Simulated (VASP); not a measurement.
# SbPt (Fm-3m) in VASP: notebook

SbPt is run at these levels: PBE; tasks: single point.

Program: VASP 6.6.1. These are calculated values, not measurements. Logs are shortened: lines on timing, memory, paths and dates and some standing lists are left out, and cuts for length are marked.

**1. The cell of the first run**

The structure is cubic, space group Fm-3m (No. 225). Conventional cell: a = 5.549 Å, b = 5.549 Å, c = 5.549 Å, α = 90.00°, β = 90.00°, γ = 90.00°. Within 3.7 Å of Pt (site symmetry m-3m) lie 6 Sb at 2.77 Å. Sb (site symmetry m-3m) has 6 Pt at 2.77 Å within 3.7 Å.

**2. Single point, PBE (21.36 Å³/atom)**

Contents of INCAR:

```
SYSTEM = SbPt
  PREC = Accurate
  ENCUT = 500
  EDIFF = 1E-6
  ISMEAR = 0
  SIGMA = 0.05
  LREAL = .FALSE.
  LASPH = .TRUE.
  NELM = 120
  ALGO = Normal
  ISIF = 2
  LWAVE = .FALSE.
  LCHARG = .FALSE.
  GGA = PE
  NBANDS = 14
  GGA_COMPAT = .FALSE.
```

Contents of KPOINTS:

```
Automatic mesh
0
G
  12 12 12
  0 0 0
```

Contents of POSCAR:

```
SbPt
1.0
    0.0000000000      2.7746615681      2.7746615681
    2.7746615681      0.0000000000      2.7746615681
    2.7746615681      2.7746615681      0.0000000000
Pt Sb
1 1
Direct
    0.5000000000      0.5000000000      0.5000000000
    0.0000000000      0.0000000000      0.0000000000
```

Potentials or basis: VASP PAW PBE potentials, release 64 (Pt, Sb).

The run is started by

```sh
cat potpaw_PBE.64/Pt/POTCAR potpaw_PBE.64/Sb/POTCAR > POTCAR
mpirun -np 1 vasp_std > vasp.out
```

OUTCAR:

```text
SYSTEM = SbPt
   PREC = Accurate
   ENCUT = 500
   EDIFF = 1E-6
   ISMEAR = 0
   LREAL = .FALSE.
   LASPH = .TRUE.
   NELM = 120
   ISIF = 2
   GGA = PE

 ion  position               nearest neighbor table
   1  0.500  0.500  0.500-   2 2.77   2 2.77   2 2.77   2 2.77   2 2.77   2 2.77
   2  0.000  0.000  0.000-   1 2.77   1 2.77   1 2.77   1 2.77   1 2.77   1 2.77

  LATTYP: Found a face centered cubic cell.
 ALAT       =     5.5493231362

  Lattice vectors:

 A1 = (   0.0000000000,   2.7746615681,   2.7746615681)
 A2 = (   2.7746615681,   0.0000000000,   2.7746615681)
 A3 = (   2.7746615681,   2.7746615681,   0.0000000000)

Analysis of symmetry for initial positions (statically):
=====================================================================
 Subroutine PRICEL returns:
 Original cell was already a primitive cell.

 Routine SETGRP: Setting up the symmetry group for a
 face centered cubic supercell.

 Subroutine GETGRP returns: Found 48 space group operations
 (whereof 48 operations were pure point group operations)
 out of a pool of 48 trial point group operations.

The static configuration has the point symmetry O_h .

Analysis of symmetry for dynamics (positions and initial velocities):
=====================================================================
 Subroutine PRICEL returns:
 Original cell was already a primitive cell.

 Routine SETGRP: Setting up the symmetry group for a
 face centered cubic supercell.

 Subroutine GETGRP returns: Found 48 space group operations
 (whereof 48 operations were pure point group operations)
 out of a pool of 48 trial point group operations.

The dynamic configuration has the point symmetry O_h .

 Subroutine INISYM returns: Found 48 space group operations
 (whereof 48 operations are pure point group operations),
 and found     1 'primitive' translations

----------------------------------------------------------------------------------------

                                     Primitive cell

  volume of cell :      42.7228

  direct lattice vectors                    reciprocal lattice vectors
     0.000000000  2.774661568  2.774661568    -0.180202157  0.180202157  0.180202157
     2.774661568  0.000000000  2.774661568     0.180202157 -0.180202157  0.180202157
     2.774661568  2.774661568  0.000000000     0.180202157  0.180202157 -0.180202157

  length of vectors
     3.923964021  3.923964021  3.923964021     0.312119292  0.312119292  0.312119292

  position of ions in fractional coordinates (direct lattice)
     0.500000000  0.500000000  0.500000000
     0.000000000  0.000000000  0.000000000

  ion indices of the primitive-cell ions
   primitive index   ion index
                 1           1
                 2           2

----------------------------------------------------------------------------------------

 KPOINTS: Automatic mesh

Automatic generation of k-mesh.
 Grid dimensions read from file:
 generate k-points for:   12   12   12

 Generating k-lattice:

  Cartesian coordinates                     Fractional coordinates (reciprocal lattice)
    -0.015016846  0.015016846  0.015016846     0.083333333  0.000000000  0.000000000
     0.015016846 -0.015016846  0.015016846     0.000000000  0.083333333  0.000000000
     0.015016846  0.015016846 -0.015016846     0.000000000  0.000000000  0.083333333

  Length of vectors
     0.026009941  0.026009941  0.026009941

  Shift w.r.t. Gamma in fractional coordinates (k-lattice)
     0.000000000  0.000000000  0.000000000

 Subroutine IBZKPT returns following result:
 ===========================================

 Found     72 irreducible k-points:

 Following reciprocal coordinates:
            Coordinates               Weight
  0.000000  0.000000  0.000000      1.000000
  0.083333  0.000000  0.000000      8.000000
  0.166667  0.000000  0.000000      8.000000
  0.250000  0.000000  0.000000      8.000000
  0.333333  0.000000  0.000000      8.000000
  0.416667  0.000000  0.000000      8.000000
[... 16 lines left out ...]
  0.500000  0.166667  0.000000     24.000000
 -0.416667  0.166667  0.000000     24.000000
 [... further k-points ...]
   k-points           NKPTS =     72   k-points in BZ     NKDIM =     72   number of bands    NBANDS=     14
   number of dos      NEDOS =    301   number of ions     NIONS =      2
   total plane-waves  NPLWV =  27000
   dimension x,y,z NGX =    30 NGY =   30 NGZ =   30
   dimension x,y,z NGXF=    60 NGYF=   60 NGZF=   60
   ions per type =               1   1
   NGX,Y,Z   is equivalent  to a cutoff of  12.71, 12.71, 12.71 a.u.
   NGXF,Y,Z  is equivalent  to a cutoff of  25.42, 25.42, 25.42 a.u.
 SYSTEM =  SbPt
   PREC   = accura    normal or accurate (medium, high low for compatibility)
   ISTART =      0    job   : 0-new  1-cont  2-samecut
   ICHARG =      2    charge: 1-file 2-atom 10-const
   ISPIN  =      1    spin polarized calculation?
   LNONCOLLINEAR =      F non collinear calculations
   LSORBIT =      F    spin-orbit coupling
   LASPH  =      T    aspherical Exc in radial PAW
   ENCUT  =  500.0 eV  36.75 Ry    6.06 a.u.   7.15  7.15  7.15*2*pi/ulx,y,z
   NELM   =    120;   NELMIN=  2; NELMDL= -5     # of ELM steps
   EDIFF  = 0.1E-05   stopping-criterion for ELM
   LREAL  =      F    real-space projection
   EDIFFG = 0.1E-04   stopping-criterion for IOM
   NSW    =      0    number of steps for IOM
   IBRION =     -1    ionic relax: 0-MD 1-quasi-New 2-CG
   NFREE  =      0    steps in history (QN), initial steepest desc. (CG)
   ISIF   =      2    stress and relaxation
   ISYM   =      2    0-nonsym 1-usesym 2-fastsym
   POTIM  = 0.5000    time-step for ionic-motion
   TEBEG  =    0.0;   TEEND  =   0.0 temperature during run
   PSTRESS=    0.0 pullay stress
   NELECT =      15.0000    total number of electrons
   NUPDOWN=      -1.0000    fix difference up-down
   EMIN   =  10.00;   EMAX   =-10.00  energy-range for DOS
   EFERMI =   0.00;   METHOD = LEGACY
   ISMEAR =     0;   SIGMA  =   0.05  broadening in eV -4-tet -1-fermi 0-gaus
   EFERMI_NEDOS =   21; number of points for ismear=-14 and -15
   IALGO  =     38    algorithm
   IMIX   =      4    mixing-type and parameters
     AMIX     =   0.40;   BMIX     =  1.00
     AMIX_MAG =   1.60;   BMIX_MAG =  1.00
  volume/ion in A,a.u.               =      21.36       144.15
  Fermi-wavevector in a.u.,A,eV,Ry     =   1.154920  2.182482 18.147998  1.333840
  Thomas-Fermi vector in A             =   2.291553
   LORBIT       =      0    0 simple, 1 ext, 2 COOP (PROOUT), +10 PAW based schemes
   GGA     = PE    functional components
   LHFCALC =     F    Hartree Fock is set to
   AEXX    =    0.0000 exact exchange contribution
   IVDW    =     0    specifies the selected vdW correction
   LEPSILON=     F    determine dielectric tensor
   LRPA    =     F    only Hartree local field effects (RPA)
 non-spin polarized calculation
 Gauss-broadening in eV      SIGMA  =   0.05
  energy-cutoff  :      500.00
  volume of cell :       42.72
 maximum number of plane-waves:      1106
 NGX is ok and might be reduce to    30
   NGX = 15   NGY = 15   NGZ = 15

 number of electron      15.0000000 magnetization

 Free energy of the ion-electron system (eV)
  ---------------------------------------------------
  ext. energy  EPLUGINS =         0.00000000
  ---------------------------------------------------
  free energy    TOTEN  =       -10.81043328 eV

  energy without entropy =      -10.80910977  energy(sigma->0) =      -10.80977153

 E-fermi :   8.9931     XC(G=0): -11.2354

 val. band max:        8.9748901934   @ k =   0.5000   0.3333   0.0000
 cond. band min:       9.0027316004   @ k =  -0.2500   0.4167   0.1667
 fundamental gap:      0.0278414070
 Fermi energy:         8.9930905329

 k-point     1 :       0.0000    0.0000    0.0000
  band No.  band energies     occupation
      1      -3.1105      2.00000
      2       5.7954      2.00000
      3       5.7954      2.00000
      4       5.7954      2.00000
      5       5.8540      2.00000
      6       5.8540      2.00000
      7      10.2424      0.00000
      8      10.2424      0.00000
      9      10.2424      0.00000
     10      13.5454      0.00000
     11      17.0258      0.00000
     12      19.3891      0.00000
     13      19.3891      0.00000
     14      19.3891      0.00000

 k-point     2 :       0.0833    0.0000    0.0000
  band No.  band energies     occupation
      1      -3.0071      2.00000
      2       5.7019      2.00000
      3       5.7019      2.00000
      4       5.7057      2.00000
      5       5.8483      2.00000
      6       5.8483      2.00000
      7       9.5620      0.00000
      8      10.4626      0.00000
      9      10.4626      0.00000
     10      14.2455      0.00000
     11      16.8895      0.00000
     12      18.6555      0.00000
     13      18.8662      0.00000
     14      18.8663      0.00000

 k-point     3 :       0.1667    0.0000    0.0000
  band No.  band energies     occupation
      1      -2.7010      2.00000
      2       5.3695      2.00000
      3       5.3695      2.00000
      4       5.3787      2.00000
      5       5.9635      2.00000
      6       5.9635      2.00000
      7       8.4163      2.00000
      8      11.0246      0.00000
      9      11.0246      0.00000
     10      15.1717      0.00000
     11      16.6541      0.00000
     12      17.8901      0.00000
     13      17.8901      0.00000
     14      18.2642      0.00000
[... 324 lines left out ...]
 k-point    23 :       0.5000    0.1667    0.0000
  band No.  band energies     occupation
      1      -0.6437      2.00000
      2       2.7656      2.00000
      3       4.4754      2.00000
      4       4.6573      2.00000
      5       6.4113      2.00000
      6       6.5657      2.00000
      7       6.9193      2.00000
      8      10.8881      0.00000
      9      11.2835      0.00000
     10      13.3433      0.00000
     11      15.9920      0.00000
     12      17.1168      0.00000
     13      19.0459      0.00000
     14      20.3008      0.00000

 k-point    24 :      -0.4167    0.1667    0.0000
  band No.  band energies     occupation
      1      -0.5202      2.00000
      2       2.5935      2.00000
      3       4.5066      2.00000
      4       4.5199      2.00000
      5       6.5042      2.00000
      6       6.5361      2.00000
      7       6.9137      2.00000
      8      10.3594      0.00000
      9      12.0335      0.00000
     10      13.4594      0.00000
     11      16.2258      0.00000
     12      16.5905      0.00000
     13      19.1046      0.00000
     14      20.9547      0.00000

 [... further k-points ...]

------------------------ aborting loop because EDIFF is reached ----------------------------------------

  FORCE on cell =-STRESS in cart. coord.  units (eV):
  Direction    XX          YY          ZZ          XY          YZ          ZX
  --------------------------------------------------------------------------------------
  -------------------------------------------------------------------------------------
  Total       -0.0888065     -0.0888065     -0.0888065      0.0000000      0.0000000      0.0000000
  in kB       -3.3303906     -3.3303906     -3.3303906      0.0000000      0.0000000      0.0000000
  external PRESSURE =      -3.3303906 kB  Pullay stress =       0.0000000 kB

 VOLUME and BASIS-vectors are now :
 -----------------------------------------------------------------------------
  energy-cutoff  :      500.00
  volume of cell :       42.72
      direct lattice vectors                 reciprocal lattice vectors
     0.000000000  2.774661568  2.774661568    -0.180202157  0.180202157  0.180202157
     2.774661568  0.000000000  2.774661568     0.180202157 -0.180202157  0.180202157
     2.774661568  2.774661568  0.000000000     0.180202157  0.180202157 -0.180202157

 POSITION                                       TOTAL-FORCE (eV/Angst)
 -----------------------------------------------------------------------------------
      2.77466      2.77466      2.77466        -0.000000      0.000000     -0.000000
      0.00000      0.00000      0.00000         0.000000      0.000000      0.000000
 -----------------------------------------------------------------------------------
    total drift:                                0.000000     -0.000000      0.000000

  FREE ENERGIE OF THE ION-ELECTRON SYSTEM (eV)
  ---------------------------------------------------
  free  energy   TOTEN  =       -10.8104332814 eV

  energy  without entropy=      -10.8091097690  energy(sigma->0) =      -10.80977153
```

It took 68 s on 1 thread of Intel Xeon 8259CL, shared host; peak memory 0.2 GiB.

What came out:

```yaml
Free_energy: -10.8104 eV
Pressure: -0.3 GPa
Band_gap_on_the_k_mesh: zero (an odd number of electrons rules out a gap without spin polarisation)
```

Levels at points of the mesh, in eV from the Fermi level:
```tsv
k point	band 4	band 5	band 6	band 7	band 8	band 9	band 10	band 11
(0.00, 0.00, 0.00)	-3.20	-3.14	-3.14	1.25	1.25	1.25	4.55	8.03
(0.50, 0.00, 0.00)	-4.60	-2.48	-2.48	-2.04	4.19	4.57	4.57	5.61
(0.50, 0.50, 0.00)	-2.77	-2.17	-2.17	-1.57	-1.41	-1.41	0.94	7.29
```

Caveat: spin-orbit coupling is left out, which moves the levels of the heavy elements; an odd number of electrons without spin polarisation forces a metal; a magnetic or distorted state may lie lower.

**3. Single point, PBE**

Contents of INCAR:

```
PREC = Accurate
ENCUT = 500
EDIFF = 1E-6
ISMEAR = 0
SIGMA = 0.05
LREAL = False
LASPH = True
NELM = 120
ALGO = Normal
ISIF = 2
LWAVE = False
LCHARG = True
GGA = PE
LELF = True
LVHAR = True
NBANDS = 14
GGA_COMPAT = False
```

Contents of KPOINTS:

```
regular mesh
0
Gamma
  12 12 12
```

POSCAR is that of step 2.

Potentials or basis: VASP PAW PBE potentials, release 64 (Pt, Sb).

The run is started by

```sh
cat potpaw_PBE.64/Pt/POTCAR potpaw_PBE.64/Sb/POTCAR > POTCAR
mpirun -np 1 vasp_std > vasp.out
```

It took 79 s on 1 thread of Intel Xeon 8259CL, shared host; peak memory 0.2 GiB.

Results (log left out):

```yaml
Free_energy: -10.8104 eV
Pressure: -0.3 GPa
Band_gap_on_the_k_mesh: zero (an odd number of electrons rules out a gap without spin polarisation)
```

Levels at points of the mesh, in eV from the Fermi level:
```tsv
k point	band 5	band 6	band 7	band 8	band 9	band 10
(0.00, 0.00, 0.00)	-3.14	-3.14	1.25	1.25	1.25	4.55
(0.50, 0.00, 0.00)	-2.48	-2.48	-2.04	4.19	4.57	4.57
(0.50, 0.50, 0.00)	-2.17	-2.17	-1.57	-1.41	-1.41	0.94
```

Caveat: spin-orbit coupling is left out, which moves the levels of the heavy elements; an odd number of electrons without spin polarisation forces a metal; a magnetic or distorted state may lie lower.

The gap in the log of VASP goes by the Fermi energy; the results here count the filled bands.